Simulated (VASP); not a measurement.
# In27As26S (a cell with a defect) in VASP: electric field gradients with PBE

Aim: the electric field gradients of In27As26S (a cell with a defect) with PBE.

Everything below comes from runs of VASP 6.6.1. Logs are shortened: lines on timing, memory, paths and dates and some standing lists are left out, and cuts for length are marked.

**1. The cell of the first run**

The cell holds a defect, 54 atoms: a = 12.804 Å, b = 12.804 Å, c = 12.804 Å, α = 60.00°, β = 60.00°, γ = 60.00°.

**2. Electric field gradients, PBE**

Input file INCAR:

```
PREC = Accurate ; ENCUT = 520
EDIFF = 1E-8 ; ISMEAR = -1
SIGMA = 0.01 ; LREAL = Auto
LASPH = True ; NELM = 80
ALGO = Normal ; ISIF = 2
LWAVE = False ; LCHARG = False
GGA = PE ; LEFG = True
NELECT = 486.0 ; NBANDS = 276
LUSENCCL = False
```

Input file KPOINTS:

```
Automatic mesh
0
Gamma
  2 2 2
```

Input file POSCAR:

```
In27As26S
1.0
    0.0000000000      9.0540000000      9.0540000000
    9.0540000000      0.0000000000      9.0540000000
    9.0540000000      9.0540000000      0.0000000000
In S As
27 1 26
Direct
    0.0000000000      0.0000000000      0.0000000000
    0.0000000000      0.0000000000      0.3333333333
    0.0000000000      0.0000000000      0.6666666667
    0.0000000000      0.3333333333      0.0000000000
    0.0000000000      0.3333333333      0.3333333333
    0.0000000000      0.3333333333      0.6666666667
    0.0000000000      0.6666666667      0.0000000000
    0.0000000000      0.6666666667      0.3333333333
    0.0000000000      0.6666666667      0.6666666667
    0.3333333333      0.0000000000      0.0000000000
    0.3333333333      0.0000000000      0.3333333333
    0.3333333333      0.0000000000      0.6666666667
    0.3333333333      0.3333333333      0.0000000000
    0.3333333333      0.3333333333      0.3333333333
    0.3333333333      0.3333333333      0.6666666667
    0.3333333333      0.6666666667      0.0000000000
    0.3333333333      0.6666666667      0.3333333333
    0.3333333333      0.6666666667      0.6666666667
    0.6666666667      0.0000000000      0.0000000000
    0.6666666667      0.0000000000      0.3333333333
    0.6666666667      0.0000000000      0.6666666667
    0.6666666667      0.3333333333      0.0000000000
    0.6666666667      0.3333333333      0.3333333333
    0.6666666667      0.3333333333      0.6666666667
    0.6666666667      0.6666666667      0.0000000000
    0.6666666667      0.6666666667      0.3333333333
    0.6666666667      0.6666666667      0.6666666667
    0.0833333333      0.0833333333      0.0833333333
    0.0833333333      0.0833333333      0.4166666667
    0.0833333333      0.0833333333      0.7500000000
    0.0833333333      0.4166666667      0.0833333333
    0.0833333333      0.4166666667      0.4166666667
    0.0833333333      0.4166666667      0.7500000000
    0.0833333333      0.7500000000      0.0833333333
    0.0833333333      0.7500000000      0.4166666667
    0.0833333333      0.7500000000      0.7500000000
    0.4166666667      0.0833333333      0.0833333333
    0.4166666667      0.0833333333      0.4166666667
    0.4166666667      0.0833333333      0.7500000000
    0.4166666667      0.4166666667      0.0833333333
    0.4166666667      0.4166666667      0.4166666667
    0.4166666667      0.4166666667      0.7500000000
    0.4166666667      0.7500000000      0.0833333333
    0.4166666667      0.7500000000      0.4166666667
    0.4166666667      0.7500000000      0.7500000000
    0.7500000000      0.0833333333      0.0833333333
    0.7500000000      0.0833333333      0.4166666667
    0.7500000000      0.0833333333      0.7500000000
    0.7500000000      0.4166666667      0.0833333333
    0.7500000000      0.4166666667      0.4166666667
    0.7500000000      0.4166666667      0.7500000000
    0.7500000000      0.7500000000      0.0833333333
    0.7500000000      0.7500000000      0.4166666667
    0.7500000000      0.7500000000      0.7500000000
```

Potentials or basis: VASP PAW PBE potentials, release 64 (In_d, S, As).

Command:

```console
cat potpaw_PBE.64/In_d/POTCAR potpaw_PBE.64/S/POTCAR potpaw_PBE.64/As/POTCAR > POTCAR
mpirun -np 1 vasp_std > vasp.out
```

OUTCAR:

```text
PREC = Accurate
   ENCUT = 520
   EDIFF = 1E-8
   ISMEAR = -1
   LREAL = Auto
   LASPH = True
   NELM = 80
   ISIF = 2
   GGA = PE
   NELECT = 486.0

 ion  position               nearest neighbor table
   1  0.000  0.000  0.000-  28 2.61  30 2.61  34 2.61  46 2.61
   2  0.000  0.000  0.333-  28 2.61  29 2.61  35 2.61  47 2.61
   3  0.000  0.000  0.667-  30 2.61  29 2.61  36 2.61  48 2.61
   4  0.000  0.333  0.000-  28 2.61  31 2.61  33 2.61  49 2.61
   5  0.000  0.333  0.333-  50 2.61  31 2.61  29 2.61  32 2.61
   6  0.000  0.333  0.667-  30 2.61  32 2.61  33 2.61  51 2.61
[... 46 lines left out ...]
  53  0.750  0.750  0.417-   8 2.61  20 2.61  26 2.61  27 2.61
  54  0.750  0.750  0.750-  27 2.61  21 2.61  25 2.61   9 2.61

  LATTYP: Found a face centered cubic cell.
 ALAT       =    18.1080000000

  Lattice vectors:

 A1 = (   0.0000000000,   9.0540000000,   9.0540000000)
 A2 = (   9.0540000000,   0.0000000000,   9.0540000000)
 A3 = (   9.0540000000,   9.0540000000,   0.0000000000)

Analysis of symmetry for initial positions (statically):
=====================================================================
 Subroutine PRICEL returns:
 Original cell was already a primitive cell.

 Routine SETGRP: Setting up the symmetry group for a
 face centered cubic supercell.

 Subroutine GETGRP returns: Found 24 space group operations
 (whereof  6 operations were pure point group operations)
 out of a pool of 48 trial point group operations.

The static configuration has the point symmetry C_3v.
 The point group associated with its full space group is T_d .

Analysis of symmetry for dynamics (positions and initial velocities):
=====================================================================
 Subroutine PRICEL returns:
 Original cell was already a primitive cell.

 Routine SETGRP: Setting up the symmetry group for a
 face centered cubic supercell.

 Subroutine GETGRP returns: Found 24 space group operations
 (whereof  6 operations were pure point group operations)
 out of a pool of 48 trial point group operations.

The dynamic configuration has the point symmetry C_3v.
 The point group associated with its full space group is T_d .

 Subroutine INISYM returns: Found 24 space group operations
 (whereof  6 operations are pure point group operations),
 and found     1 'primitive' translations

[... 1008 lines left out ...]
  FORCE on cell =-STRESS in cart. coord.  units (eV):
  Direction    XX          YY          ZZ          XY          YZ          ZX
  --------------------------------------------------------------------------------------
  -------------------------------------------------------------------------------------
  Total       30.1463172     30.1463172     30.1463172     -0.0000000      0.0000000     -0.0000000
  in kB       32.5381892     32.5381892     32.5381892     -0.0000000      0.0000000     -0.0000000
  external PRESSURE =      32.5381892 kB  Pullay stress =       0.0000000 kB

 VOLUME and BASIS-vectors are now :
 -----------------------------------------------------------------------------
  energy-cutoff  :      520.00
  volume of cell :     1484.40
      direct lattice vectors                 reciprocal lattice vectors
     0.000000000  9.054000000  9.054000000    -0.055224210  0.055224210  0.055224210
     9.054000000  0.000000000  9.054000000     0.055224210 -0.055224210  0.055224210
     9.054000000  9.054000000  0.000000000     0.055224210  0.055224210 -0.055224210

 POSITION                                       TOTAL-FORCE (eV/Angst)
 -----------------------------------------------------------------------------------
      0.00000      0.00000      0.00000        -0.144306     -0.144306     -0.144306
      3.01800      3.01800      0.00000         0.144306      0.144306     -0.144306
      6.03600      6.03600      0.00000         0.000000     -0.000000     -0.197139
      3.01800      0.00000      3.01800         0.144306     -0.144306      0.144306
      6.03600      3.01800      3.01800         0.085933     -0.018169     -0.018169
      9.05400      6.03600      3.01800         0.018169     -0.085933     -0.018169
[... 46 lines left out ...]
     10.56300     10.56300     13.58100         0.000000     -0.000000      0.017865
     13.58100     13.58100     13.58100        -0.011901     -0.011901     -0.011901
 -----------------------------------------------------------------------------------
    total drift:                               -0.000013     -0.000013     -0.000016

  FREE ENERGIE OF THE ION-ELECTRON SYSTEM (eV)
  ---------------------------------------------------
  free  energy   TOTEN  =      -211.3486743943 eV

  energy  without entropy=     -211.3439005380  energy(sigma->0) =     -211.34628747

 Electric field gradients (V/A^2)
---------------------------------------------------------------------
 ion       V_xx      V_yy      V_zz      V_xy      V_xz      V_yz
---------------------------------------------------------------------
   1      -0.000    -0.000    -0.000    66.033    66.033    66.033
   2       0.000     0.000    -0.000    66.033   -66.033   -66.033
   3      -1.136    -1.136     2.271     9.287    -0.000    -0.000
   4       0.000    -0.000     0.000   -66.033    66.033   -66.033
   5      -0.031     0.015     0.015     0.738     0.738    -4.240
   6       0.015    -0.031     0.015     0.738     4.240    -0.738
[... 46 lines left out ...]
  53      -0.297    -0.297     0.594    -1.849     0.000     0.000
  54      -0.000     0.000    -0.000    -2.890    -2.890    -2.890
---------------------------------------------------------------------

 Electric field gradients after diagonalization (V/A^2)
 (convention: |V_zz| > |V_xx| > |V_yy|)
----------------------------------------------------------------------
 ion       V_xx      V_yy      V_zz     asymmetry (V_yy - V_xx)/ V_zz
----------------------------------------------------------------------
   1     -66.033   -66.033   132.066       0.000
   2     -66.033   -66.033   132.066       0.000
   3       8.152     2.271   -10.423       0.564
   4     -66.033   -66.033   132.066       0.000
   5       4.255     0.215    -4.470       0.904
   6       4.255     0.215    -4.470       0.904
[... 46 lines left out ...]
  53       1.552     0.594    -2.146       0.446
  54       2.890     2.890    -5.781       0.000
----------------------------------------------------------------------

           NMR quadrupolar parameters

 Cq : quadrupolar parameter    Cq=e*Q*V_zz/h
 eta: asymmetry parameters     (V_yy - V_xx)/ V_zz
 Q  : nuclear electric quadrupole moment in mb (millibarn)
----------------------------------------------------------------------
 ion       Cq(MHz)       eta       Q (mb)
----------------------------------------------------------------------
   1       0.319       0.000       1.000
   2       0.319       0.000       1.000
   3      -0.025       0.564       1.000
   4       0.319       0.000       1.000
   5      -0.011       0.904       1.000
   6      -0.011       0.904       1.000
[... 46 lines left out ...]
  53      -0.005       0.446       1.000
  54      -0.014       0.000       1.000
----------------------------------------------------------------------
```

It took 5 min on 1 × NVIDIA H100 80GB with 1 thread of AMD EPYC 7R13 (Zen 3), shared host; peak memory 2.6 GiB.

What came out:

```
Free energy                             : -211.3487 eV
Largest force                           : 0.250 eV/Å
Largest electric field gradient by atom : In +132.1, -10.4, -4.5, +0.0, +0.8 (each value once); S +0.0; As +30.2, -4.7, -5.8, -2.1 (each value once) V/Å²
```

Forces in eV/Å, atoms in the order of the input:
```
In  -0.144 -0.144 -0.144
In   0.144  0.144 -0.144
In   0.000  0.000 -0.197
In   0.144 -0.144  0.144
In   0.086 -0.018 -0.018
In   0.018 -0.086 -0.018
In   0.000 -0.197  0.000
In   0.018 -0.018 -0.086
In   0.197  0.000  0.000
In  -0.144  0.144  0.144
In  -0.018  0.086 -0.018
In  -0.086  0.018 -0.018
In  -0.018 -0.018  0.086
In   0.000  0.000  0.000
In   0.018  0.018  0.086
In  -0.086 -0.018  0.018
In   0.018  0.086  0.018
In  -0.008  0.008  0.008
In  -0.197  0.000  0.000
In  -0.018  0.018 -0.086
In   0.000  0.197  0.000
In  -0.018 -0.086  0.018
In   0.086  0.018  0.018
In   0.008 -0.008  0.008
In   0.000  0.000  0.197
In   0.008  0.008 -0.008
In  -0.008 -0.008 -0.008
S    0.000  0.000  0.000
As  -0.104 -0.104  0.129
As   0.104  0.104  0.129
As  -0.104  0.129 -0.104
As  -0.015  0.015  0.015
As  -0.129  0.104 -0.104
As   0.104  0.129  0.104
As  -0.129 -0.104  0.104
As  -0.012  0.012  0.012
As   0.129 -0.104 -0.104
As   0.015 -0.015  0.015
As   0.104 -0.129 -0.104
As   0.015  0.015 -0.015
As  -0.015 -0.015 -0.015
As   0.000  0.000 -0.018
As   0.104 -0.104 -0.129
As   0.000 -0.018  0.000
As   0.018  0.000  0.000
As   0.129  0.104  0.104
As  -0.104 -0.129  0.104
As   0.012 -0.012  0.012
As  -0.104  0.104 -0.129
As  -0.018  0.000  0.000
As   0.000  0.018  0.000
As   0.012  0.012 -0.012
As   0.000  0.000  0.018
As  -0.012 -0.012 -0.012
```

Electric field gradients, principal values (V/Å²):
| atom | least | middle | greatest (by size) |
| --- | --- | --- | --- |
| 1 In | -66.033 | -66.033 | 132.066 |
| 2 In | -66.033 | -66.033 | 132.066 |
| 3 In | 2.271 | 8.152 | -10.423 |
| 4 In | -66.033 | -66.033 | 132.066 |
| 5 In | 0.215 | 4.255 | -4.470 |
| 6 In | 0.215 | 4.255 | -4.470 |
| 7 In | 2.271 | 8.152 | -10.423 |
| 8 In | 0.215 | 4.255 | -4.470 |
| 9 In | 2.271 | 8.152 | -10.423 |
| 10 In | -66.033 | -66.033 | 132.066 |
| 11 In | 0.215 | 4.255 | -4.470 |
| 12 In | 0.215 | 4.255 | -4.470 |
| 13 In | 0.215 | 4.255 | -4.470 |
| 14 In | 0.000 | 0.000 | 0.000 |
| 15 In | 0.215 | 4.255 | -4.470 |
| 16 In | 0.215 | 4.255 | -4.470 |
| 17 In | 0.215 | 4.255 | -4.470 |
| 18 In | -0.416 | -0.416 | 0.831 |
| 19 In | 2.271 | 8.152 | -10.423 |
| 20 In | 0.215 | 4.255 | -4.470 |
| 21 In | 2.271 | 8.152 | -10.423 |
| 22 In | 0.215 | 4.255 | -4.470 |
| 23 In | 0.215 | 4.255 | -4.470 |
| 24 In | -0.416 | -0.416 | 0.831 |
| 25 In | 2.271 | 8.152 | -10.423 |
| 26 In | -0.416 | -0.416 | 0.831 |
| 27 In | -0.416 | -0.416 | 0.831 |
| 28 S | -0.001 | 0.001 | 0.001 |
| 29 As | -12.932 | -17.267 | 30.199 |
| 30 As | -12.931 | -17.267 | 30.198 |
| 31 As | -12.932 | -17.267 | 30.199 |
| 32 As | 2.359 | 2.360 | -4.719 |
| 33 As | -12.932 | -17.267 | 30.198 |
| 34 As | -12.931 | -17.267 | 30.198 |
| 35 As | -12.932 | -17.267 | 30.198 |
| 36 As | 2.890 | 2.891 | -5.781 |
| 37 As | -12.932 | -17.267 | 30.199 |
| 38 As | 2.359 | 2.360 | -4.719 |
| 39 As | -12.932 | -17.267 | 30.198 |
| 40 As | 2.359 | 2.360 | -4.719 |
| 41 As | 2.359 | 2.359 | -4.718 |
| 42 As | 0.594 | 1.552 | -2.147 |
| 43 As | -12.932 | -17.267 | 30.198 |
| 44 As | 0.594 | 1.552 | -2.147 |
| 45 As | 0.594 | 1.552 | -2.146 |
| 46 As | -12.931 | -17.267 | 30.198 |
| 47 As | -12.932 | -17.267 | 30.198 |
| 48 As | 2.890 | 2.891 | -5.781 |
| 49 As | -12.932 | -17.267 | 30.198 |
| 50 As | 0.594 | 1.552 | -2.147 |
| 51 As | 0.594 | 1.552 | -2.146 |
| 52 As | 2.890 | 2.891 | -5.781 |
| 53 As | 0.594 | 1.552 | -2.146 |
| 54 As | 2.890 | 2.890 | -5.781 |

Caveat: the cell carries a net charge on a neutralising background, which shifts energy and pressure; the cell is charged against a uniform background, so pressure and absolute levels hang on convention; without QUAD_EFG the Cq values of the log hold for a quadrupole moment of 1 mb, not for the nuclei.
